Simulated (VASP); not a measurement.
A run of VASP 6.6.1:

File POSCAR:

```
NaFeN
1.0
    2.8516243368      0.0000000000      0.0000000000
   -1.4258121684      2.4695791177      0.0000000000
    0.0000000000      0.0000000000      9.3327062359
Na Fe N
2 2 2
Direct
    0.6666666667      0.3333333333      0.7625300375
    0.3333333333      0.6666666667      0.2625300375
    0.0000000000      0.0000000000      0.5135790305
    0.0000000000      0.0000000000      0.0135790305
    0.3333333333      0.6666666667      0.5685309320
    0.6666666667      0.3333333333      0.0685309320
```

The input INCAR.step1:

```
SYSTEM = NaFeN
PREC = Accurate
ENCUT = 520
ISMEAR = 0
SIGMA = 0.01
LREAL = .False.
LASPH = .True.
NELM = 100
NBANDS = 29
GGA = PE
ALGO = Normal
EDIFF = 1E-4
LWAVE = .True.
LCHARG = .False.
```

Contents of INCAR.step2:

```
SYSTEM = NaFeN
PREC = Accurate
ENCUT = 520
EDIFF = 1E-7
ISMEAR = 0
SIGMA = 0.01
LREAL = .False.
LASPH = .True.
NELM = 100
ALGO = Normal
ISIF = 2
LWAVE = .False.
LCHARG = .True.
METAGGA = R2SCAN
LMIXTAU = .True.
LELF = .True.
LVHAR = .True.
NBANDS = 29
ISTART = 1
```

KPOINTS

```
regular mesh
0
Gamma
  12 12 4
  0 0 0
```

Potentials or basis: VASP PAW PBE potentials, release 64 (Na_pv, Fe, N).

Run with:

```sh
$ cat potpaw_PBE.64/Na_pv/POTCAR potpaw_PBE.64/Fe/POTCAR potpaw_PBE.64/N/POTCAR > POTCAR
$ cp INCAR.step1 INCAR
$ mpirun -np 1 vasp_std > vasp.out
$ cp INCAR.step2 INCAR
$ mpirun -np 1 vasp_std > vasp.out
```

Hardware: 1 thread of AMD EPYC 9R45 96-Core Processor (Zen 5) (shared host).

Problem. How long does it take, and how much memory?

Solution. It took 3.9 min on 1 thread of AMD EPYC 9R45 96-Core Processor (Zen 5), with other jobs on the host, peak memory 0.23 GiB. Counts: k points 57.
